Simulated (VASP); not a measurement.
# SiNi3 (Pm-3m) in VASP: settings compared

Aim: see how the results for SiNi3 move with the level of theory and the settings. Levels: PBEsol, r2SCAN. Tasks: single point.

Program: VASP 6.6.1. These are calculated values, not measurements. Logs are shortened: lines on timing, memory, paths and dates and some standing lists are left out, and cuts for length are marked.

## 1. The cell of the first run

Symmetry: Pm-3m, No. 221, cubic system. The conventional cell has a = 3.542 Å, b = 3.542 Å, c = 3.542 Å, α = 90.00°, β = 90.00°, γ = 90.00°. Within 3.3 Å of Ni (site symmetry 4/mmm) lie 8 Ni at 2.50 Å and 4 Si at 2.50 Å. Within 3.3 Å of Si (site symmetry m-3m) lie 12 Ni at 2.50 Å.

## 2. Single point, PBEsol, collinear spin, ferromagnetic start

Contents of INCAR:

```
SYSTEM = SiNi3
  PREC = Accurate
  ENCUT = 690
  EDIFF = 1E-6
  ISMEAR = -1
  SIGMA = 0.05
  LREAL = .False.
  LASPH = .True.
  NELM = 200
  ALGO = Normal
  ISIF = 2
  LWAVE = .False.
  LCHARG = .False.
  ISPIN = 2
  MAGMOM = 1 1 1 0
  LORBIT = 11
  LMAXMIX = 4
  GGA = PS
  NBANDS = 41
  GGA_COMPAT = .False.
```

Contents of KPOINTS:

```
Automatic mesh
0
Gamma
  8 8 8
  0 0 0
```

Contents of POSCAR:

```
SiNi3
1.0
    3.5420000000      0.0000000000      0.0000000000
    0.0000000000      3.5420000000      0.0000000000
    0.0000000000      0.0000000000      3.5420000000
Ni Si
3 1
Direct
    0.5000000000      0.5000000000      0.0000000000
    0.5000000000      0.0000000000      0.5000000000
    0.0000000000      0.5000000000      0.5000000000
    0.0000000000      0.0000000000      0.0000000000
```

Potentials or basis: VASP PAW PBE potentials, release 64 (Ni_sv_GW, Si).

Command:

```console
$ cat potpaw_PBE.64/Ni_sv_GW/POTCAR potpaw_PBE.64/Si/POTCAR > POTCAR
$ mpirun -np 1 vasp_std > vasp.out
```

OUTCAR:

```text
SYSTEM = SiNi3
   PREC = Accurate
   ENCUT = 690
   EDIFF = 1E-6
   ISMEAR = -1
   LREAL = .False.
   LASPH = .True.
   NELM = 200
   ISIF = 2
   ISPIN = 2
   LORBIT = 11
   GGA = PS

 ion  position               nearest neighbor table
   1  0.500  0.500  0.000-   2 2.50   3 2.50   4 2.50   2 2.50   3 2.50   2 2.50   4 2.50   2 2.50
                             3 2.50   4 2.50   3 2.50   4 2.50
   2  0.500  0.000  0.500-   1 2.50   3 2.50   4 2.50   1 2.50   4 2.50   1 2.50   3 2.50   1 2.50
                             3 2.50   4 2.50   4 2.50   3 2.50
   3  0.000  0.500  0.500-   1 2.50   2 2.50   4 2.50   1 2.50   4 2.50   2 2.50   4 2.50   4 2.50
                             1 2.50   2 2.50   1 2.50   2 2.50
   4  0.000  0.000  0.000-   1 2.50   2 2.50   3 2.50   2 2.50   3 2.50   1 2.50   3 2.50   3 2.50
                             1 2.50   2 2.50   2 2.50   1 2.50

  LATTYP: Found a simple cubic cell.
 ALAT       =     3.5420000000

  Lattice vectors:

 A1 = (   3.5420000000,   0.0000000000,   0.0000000000)
 A2 = (   0.0000000000,   3.5420000000,   0.0000000000)
 A3 = (   0.0000000000,   0.0000000000,   3.5420000000)

Analysis of symmetry for initial positions (statically):
=====================================================================
 Subroutine PRICEL returns:
 Original cell was already a primitive cell.

 Routine SETGRP: Setting up the symmetry group for a
 simple cubic supercell.

 Subroutine GETGRP returns: Found 48 space group operations
 (whereof 48 operations were pure point group operations)
 out of a pool of 48 trial point group operations.

The static configuration has the point symmetry O_h .

Analysis of symmetry for dynamics (positions and initial velocities):
=====================================================================
 Subroutine PRICEL returns:
 Original cell was already a primitive cell.

 Routine SETGRP: Setting up the symmetry group for a
 simple cubic supercell.

 Subroutine GETGRP returns: Found 48 space group operations
 (whereof 48 operations were pure point group operations)
 out of a pool of 48 trial point group operations.

The dynamic configuration has the point symmetry O_h .

Analysis of structural, dynamic, and magnetic symmetry:
=====================================================================
 Subroutine PRICEL returns:
 Original cell was already a primitive cell.

 Routine SETGRP: Setting up the symmetry group for a
 simple cubic supercell.

 Subroutine GETGRP returns: Found 48 space group operations
 (whereof 48 operations were pure point group operations)
 out of a pool of 48 trial point group operations.

The overall configuration has the point symmetry O_h .

 Subroutine INISYM returns: Found 48 space group operations
 (whereof 48 operations are pure point group operations),
 and found     1 'primitive' translations

----------------------------------------------------------------------------------------

                                     Primitive cell

  volume of cell :      44.4371

  direct lattice vectors                    reciprocal lattice vectors
     3.542000000  0.000000000  0.000000000     0.282326369  0.000000000  0.000000000
     0.000000000  3.542000000  0.000000000     0.000000000  0.282326369  0.000000000
     0.000000000  0.000000000  3.542000000     0.000000000  0.000000000  0.282326369

  length of vectors
     3.542000000  3.542000000  3.542000000     0.282326369  0.282326369  0.282326369

  position of ions in fractional coordinates (direct lattice)
     0.500000000  0.500000000  0.000000000
     0.500000000  0.000000000  0.500000000
     0.000000000  0.500000000  0.500000000
     0.000000000  0.000000000  0.000000000

  ion indices of the primitive-cell ions
   primitive index   ion index
                 1           1
                 2           2
                 3           3
                 4           4

----------------------------------------------------------------------------------------

 KPOINTS: Automatic mesh

Automatic generation of k-mesh.
 Grid dimensions read from file:
 generate k-points for:    8    8    8

 Generating k-lattice:

  Cartesian coordinates                     Fractional coordinates (reciprocal lattice)
     0.035290796  0.000000000  0.000000000     0.125000000  0.000000000  0.000000000
     0.000000000  0.035290796  0.000000000     0.000000000  0.125000000  0.000000000
     0.000000000  0.000000000  0.035290796     0.000000000  0.000000000  0.125000000

  Length of vectors
     0.035290796  0.035290796  0.035290796

  Shift w.r.t. Gamma in fractional coordinates (k-lattice)
     0.000000000  0.000000000  0.000000000

 Subroutine IBZKPT returns following result:
 ===========================================

 Found     35 irreducible k-points:

 Following reciprocal coordinates:
            Coordinates               Weight
  0.000000  0.000000  0.000000      1.000000
  0.125000  0.000000  0.000000      6.000000
[... 66 lines left out ...]

 Free energy of the ion-electron system (eV)
  ---------------------------------------------------
  ext. energy  EPLUGINS =         0.00000000
  ---------------------------------------------------
  free energy    TOTEN  =       -28.96236666 eV

  energy without entropy =      -28.94366233  energy(sigma->0) =      -28.95301450

 E-fermi :   8.9460     XC(G=0): -13.5403

 val. band max:        8.8833267326   @ k =   0.1250   0.1250   0.0000
 cond. band min:       8.9593264558   @ k =   0.5000   0.3750   0.3750
 fundamental gap:      0.0759997232
 Fermi energy:         8.9460438196

 spin component 1

 k-point     1 :       0.0000    0.0000    0.0000
  band No.  band energies     occupation
      1     -93.8757      1.00000
      2     -93.8444      1.00000
      3     -93.8444      1.00000
      4     -54.4843      1.00000
      5     -54.4843      1.00000
      6     -54.4843      1.00000
[... 33 lines left out ...]
     40      22.7009      0.00000
     41      22.7081      0.00000

 k-point     2 :       0.1250    0.0000    0.0000
  band No.  band energies     occupation
      1     -93.8748      1.00000
      2     -93.8453      1.00000
      3     -93.8444      1.00000
      4     -54.4817      1.00000
      5     -54.4817      1.00000
      6     -54.4808      1.00000
[... 957 lines left out ...]
     40      23.3316      0.00000
     41      24.2846      0.00000

 k-point    24 :       0.5000    0.3750    0.1250
  band No.  band energies     occupation
      1     -93.8583      1.00000
      2     -93.8545      1.00000
      3     -93.8507      1.00000
      4     -54.5023      1.00000
      5     -54.4695      1.00000
      6     -54.4687      1.00000
[... 33 lines left out ...]
     40      23.4631      0.00000
     41      25.7650      0.00000

 [... further k-points ...]

 spin component 2

 k-point     1 :       0.0000    0.0000    0.0000
  band No.  band energies     occupation
      1     -93.8750      1.00000
      2     -93.8437      1.00000
      3     -93.8437      1.00000
      4     -54.4837      1.00000
      5     -54.4837      1.00000
      6     -54.4837      1.00000
[... 33 lines left out ...]
     40      22.7029      0.00000
     41      22.7083      0.00000

 k-point     2 :       0.1250    0.0000    0.0000
  band No.  band energies     occupation
      1     -93.8741      1.00000
      2     -93.8446      1.00000
      3     -93.8437      1.00000
      4     -54.4811      1.00000
      5     -54.4811      1.00000
      6     -54.4802      1.00000
[... 957 lines left out ...]
     40      23.3318      0.00000
     41      24.2611      0.00000

 k-point    24 :       0.5000    0.3750    0.1250
  band No.  band energies     occupation
      1     -93.8577      1.00000
      2     -93.8539      1.00000
      3     -93.8501      1.00000
      4     -54.5017      1.00000
      5     -54.4690      1.00000
      6     -54.4681      1.00000
[... 33 lines left out ...]
     40      23.4633      0.00000
     41      25.6844      0.00000

 [... further k-points ...]

------------------------ aborting loop because EDIFF is reached ----------------------------------------

  FORCE on cell =-STRESS in cart. coord.  units (eV):
  Direction    XX          YY          ZZ          XY          YZ          ZX
  --------------------------------------------------------------------------------------
  -------------------------------------------------------------------------------------
  Total       -4.0531309     -4.0531309     -4.0531309      0.0000000      0.0000000      0.0000000
  in kB     -146.1354353   -146.1354353   -146.1354353      0.0000000      0.0000000      0.0000000
  external PRESSURE =    -146.1354353 kB  Pullay stress =       0.0000000 kB

 VOLUME and BASIS-vectors are now :
 -----------------------------------------------------------------------------
  energy-cutoff  :      690.00
  volume of cell :       44.44
      direct lattice vectors                 reciprocal lattice vectors
     3.542000000  0.000000000  0.000000000     0.282326369  0.000000000  0.000000000
     0.000000000  3.542000000  0.000000000     0.000000000  0.282326369  0.000000000
     0.000000000  0.000000000  3.542000000     0.000000000  0.000000000  0.282326369

 POSITION                                       TOTAL-FORCE (eV/Angst)
 -----------------------------------------------------------------------------------
      1.77100      1.77100      0.00000         0.000000      0.000000      0.000000
      1.77100      0.00000      1.77100         0.000000      0.000000      0.000000
      0.00000      1.77100      1.77100         0.000000      0.000000      0.000000
      0.00000      0.00000      0.00000         0.000000      0.000000      0.000000
 -----------------------------------------------------------------------------------
    total drift:                                0.000000      0.000000     -0.000000

  FREE ENERGIE OF THE ION-ELECTRON SYSTEM (eV)
  ---------------------------------------------------
  free  energy   TOTEN  =       -28.9623666590 eV

  energy  without entropy=      -28.9436623317  energy(sigma->0) =      -28.95301450

 total charge

# of ion       s       p       d       f       tot
--------------------------------------------------
    1        2.225   6.317   7.852   0.004  16.399
    2        2.225   6.317   7.852   0.004  16.399
    3        2.225   6.317   7.852   0.004  16.399
    4        0.726   0.801   0.000   0.000   1.527
--------------------------------------------------
tot          7.401  19.752  23.557   0.013  50.724

 magnetization (x)

# of ion       s       p       d       f       tot
--------------------------------------------------
    1       -0.000  -0.000   0.000  -0.000   0.000
    2       -0.000  -0.000   0.000  -0.000   0.000
    3       -0.000  -0.000   0.000  -0.000   0.000
    4       -0.000  -0.000   0.000   0.000  -0.000
--------------------------------------------------
tot         -0.000  -0.000   0.001  -0.000   0.001
```

Wall time 4.3 min (1 thread of Intel Xeon Platinum 8259CL at 2.50GHz (Skylake/Cascade Lake), shared host); peak memory 0.3 GiB.

Results:

| Property | Result |
| --- | --- |
| Free energy | -28.9624 eV |
| Pressure | -14.6 GPa |
| Band gap on the k mesh | zero (filled and empty bands overlap) |
| Net moment | 0.00 μB per cell |
| Valence electrons inside the program's atomic spheres | Ni 16.40; Si 1.53 |

Caveat: the cell stands under tension; the moments typed at the start vanished in this run; the PAW data sets were made with another functional, which shifts forces and pressure a little.

## 3. Single point, r2SCAN, collinear spin, ferromagnetic start

POSCAR is that of step 2.

Contents of INCAR.step1:

```
ALGO = Normal
EDIFF = 1E-4
ENCUT = 520
GGA = PE
ISMEAR = -1
ISPIN = 2
LASPH = T
LCHARG = F
LMAXMIX = 4
LREAL = F
LWAVE = T
MAGMOM = 1 1 1 0
NBANDS = 29
NELM = 150
PREC = Accurate
SIGMA = 0.05
```

Contents of INCAR.step2:

```
ALGO = Normal
EDIFF = 1E-6
ENCUT = 520
ISIF = 2
ISMEAR = -1
ISPIN = 2
ISTART = 1
LASPH = T
LCHARG = T
LELF = T
LMAXMIX = 4
LMIXTAU = T
LORBIT = 11
LREAL = F
LVHAR = T
LWAVE = F
MAGMOM = 1 1 1 0
METAGGA = R2SCAN
NBANDS = 29
NELM = 150
PREC = Accurate
SIGMA = 0.05
```

Contents of KPOINTS:

```
k-points
0
Gamma
  12 12 12
```

Potentials or basis: VASP PAW PBE potentials, release 64 (Ni, Si).

Command:

```console
$ cat potpaw_PBE.64/Ni/POTCAR potpaw_PBE.64/Si/POTCAR > POTCAR
$ cp INCAR.step1 INCAR
$ mpirun -np 1 vasp_std > vasp.out
$ cp INCAR.step2 INCAR
$ mpirun -np 1 vasp_std > vasp.out
```

Wall time 12 min (1 thread of AMD EPYC 7R13 (Zen 3), shared host); peak memory 0.26 GiB.

It converged, with:

- Free energy: -46.2603 eV
- Pressure: -13.2 GPa
- Band gap on the k mesh: zero (filled and empty bands overlap)
- Net moment: -0.01 μB per cell
- Valence electrons inside the program's atomic spheres: Ni 9.45; Si 1.53

Levels at points of the mesh, in eV from the Fermi level:
Spin up:
| k point | band 14 | band 15 | band 16 | band 17 | band 18 | band 19 | band 20 | band 21 |
| --- | --- | --- | --- | --- | --- | --- | --- | --- |
| (0.00, 0.00, 0.00) | -0.71 | -0.71 | -0.35 | 0.03 | 0.03 | 0.03 | 4.96 | 6.41 |
| (0.50, 0.00, 0.00) | -1.29 | -1.17 | -0.64 | 0.03 | 3.63 | 3.63 | 5.41 | 5.41 |
| (0.50, 0.50, 0.00) | -1.46 | -1.12 | -1.01 | -0.91 | 0.61 | 0.61 | 5.65 | 6.65 |
| (0.50, 0.50, 0.50) | -1.25 | -1.25 | -0.39 | -0.22 | -0.22 | -0.22 | 1.22 | 4.07 |
Spin down:
| k point | band 14 | band 15 | band 16 | band 17 | band 18 | band 19 | band 20 | band 21 |
| --- | --- | --- | --- | --- | --- | --- | --- | --- |
| (0.00, 0.00, 0.00) | -0.71 | -0.71 | -0.36 | 0.02 | 0.02 | 0.02 | 4.96 | 6.41 |
| (0.50, 0.00, 0.00) | -1.29 | -1.18 | -0.64 | 0.03 | 3.63 | 3.63 | 5.41 | 5.41 |
| (0.50, 0.50, 0.00) | -1.46 | -1.12 | -1.01 | -0.92 | 0.60 | 0.60 | 5.65 | 6.65 |
| (0.50, 0.50, 0.50) | -1.25 | -1.25 | -0.39 | -0.23 | -0.23 | -0.23 | 1.21 | 4.07 |

Caveat: the cell stands under tension; the moments typed at the start vanished in this run; the PAW data sets were made with another functional, which shifts forces and pressure a little.

## 4. Single point, r2SCAN, collinear spin, ferromagnetic start

This run uses another cell than the first one, of 11.55 Å³/atom.

Contents of POSCAR:

```
SiNi3
1.0
    3.5886106083      0.0000000000      0.0000000000
    0.0000000000      3.5886106083      0.0000000000
    0.0000000000      0.0000000000      3.5886106083
Ni Si
3 1
Direct
    0.5000000000      0.5000000000      0.0000000000
    0.5000000000      0.0000000000      0.5000000000
    0.0000000000      0.5000000000      0.5000000000
    0.0000000000      0.0000000000      0.0000000000
```

Contents of INCAR.step1:

```
SYSTEM = SiNi3
PREC = Accurate ; ENCUT = 760
ISMEAR = -1 ; SIGMA = 0.05
LREAL = .FALSE. ; LASPH = .TRUE.
NELM = 200 ; ISPIN = 2
MAGMOM = 1 1 1 0 ; LMAXMIX = 4
NBANDS = 41 ; GGA = PE
ALGO = Normal ; EDIFF = 1E-5
LWAVE = .TRUE. ; LCHARG = .FALSE.
GGA_COMPAT = .FALSE.
```

Contents of INCAR.step2:

```
SYSTEM = SiNi3
PREC = Accurate ; ENCUT = 760
EDIFF = 1E-6 ; ISMEAR = -1
SIGMA = 0.05 ; LREAL = .FALSE.
LASPH = .TRUE. ; NELM = 200
ALGO = Normal ; ISIF = 2
LWAVE = .FALSE. ; LCHARG = .FALSE.
ISPIN = 2 ; MAGMOM = 1 1 1 0
LORBIT = 11 ; LMAXMIX = 4
METAGGA = R2SCAN ; LMIXTAU = .TRUE.
NBANDS = 41 ; ISTART = 1
GGA_COMPAT = .FALSE.
```

Contents of KPOINTS:

```
Automatic mesh
0
G
  8 8 8
  0 0 0
```

Potentials or basis: VASP PAW PBE potentials, release 64 (Ni_sv_GW, Si).

Command:

```console
$ cat potpaw_PBE.64/Ni_sv_GW/POTCAR potpaw_PBE.64/Si/POTCAR > POTCAR
$ cp INCAR.step1 INCAR
$ mpirun -np 1 vasp_std > vasp.out
$ cp INCAR.step2 INCAR
$ mpirun -np 1 vasp_std > vasp.out
```

It took 5.8 min on 1 thread of Intel Xeon 6975P-C (Granite Rapids), shared host; peak memory 0.33 GiB.

The run converged. Its results:

```yaml
Free_energy: -48.9097 eV
Pressure: -20.1 GPa
Band_gap_on_the_k_mesh: zero (filled and empty bands overlap)
Net_moment: 0.00 μB per cell
Valence_electrons_inside_the_program's_atomic_spheres: Ni 16.37; Si 1.51
```

Levels at points of the mesh, in eV from the Fermi level:
Spin up:
| k point | band 26 | band 27 | band 28 | band 29 | band 30 | band 31 | band 32 | band 33 |
| --- | --- | --- | --- | --- | --- | --- | --- | --- |
| (0.00, 0.00, 0.00) | -0.68 | -0.68 | -0.33 | 0.03 | 0.03 | 0.03 | 4.57 | 6.22 |
| (0.50, 0.00, 0.00) | -1.22 | -1.11 | -0.61 | 0.04 | 3.47 | 3.47 | 5.15 | 5.24 |
| (0.50, 0.50, 0.00) | -1.41 | -1.05 | -0.95 | -0.87 | 0.57 | 0.57 | 5.41 | 6.40 |
| (0.50, 0.50, 0.50) | -1.17 | -1.17 | -0.43 | -0.21 | -0.21 | -0.21 | 1.07 | 3.88 |
Spin down:
| k point | band 25 | band 26 | band 27 | band 28 | band 29 | band 30 | band 31 | band 32 | band 33 | band 34 |
| --- | --- | --- | --- | --- | --- | --- | --- | --- | --- | --- |
| (0.00, 0.00, 0.00) | -0.96 | -0.68 | -0.68 | -0.33 | 0.04 | 0.04 | 0.04 | 4.57 | 6.22 | 6.22 |
| (0.50, 0.00, 0.00) | -1.22 | -1.22 | -1.11 | -0.61 | 0.04 | 3.47 | 3.47 | 5.15 | 5.24 | 5.24 |
| (0.50, 0.50, 0.00) | -1.41 | -1.41 | -1.05 | -0.95 | -0.86 | 0.57 | 0.57 | 5.41 | 6.40 | 7.67 |
| (0.50, 0.50, 0.50) | -1.43 | -1.17 | -1.17 | -0.43 | -0.21 | -0.21 | -0.21 | 1.07 | 3.88 | 3.88 |

Caveat: the cell stands under tension; the moments typed at the start vanished in this run; the PAW data sets were made with another functional, which shifts forces and pressure a little.

## 5. The runs side by side

| level | potentials or basis | cell | k mesh | cutoff (eV) | gap on the mesh (eV) | pressure (GPa) | moment (μB) |
| --- | --- | --- | --- | --- | --- | --- | --- |
| PBEsol | VASP PAW PBE potentials, release 64 (Ni_sv_GW, Si) | a = 3.542 Å, 4 atoms | 8 × 8 × 8 | 690 | none | -14.6 | 0.00 |
| r2SCAN | VASP PAW PBE potentials, release 64 (Ni, Si) | a = 3.542 Å, 4 atoms | 12 × 12 × 12 | 520 | none | -13.2 | 0.01 |
| r2SCAN | VASP PAW PBE potentials, release 64 (Ni_sv_GW, Si) | a = 3.589 Å, 4 atoms | 8 × 8 × 8 | 760 | none | -20.1 | 0.00 |

Alike in all rows: task single point; spin collinear, ferromagnetic start; smearing fermi-dirac 0.05 eV.

Caveats: the cell stands under tension; the moments typed at the start vanished in this run; the PAW data sets were made with another functional, which shifts forces and pressure a little.

Total energies depend on the potentials used, so only differences within one code and one set of settings carry meaning.

The gap in the log of VASP goes by the Fermi energy; the results here count the filled bands.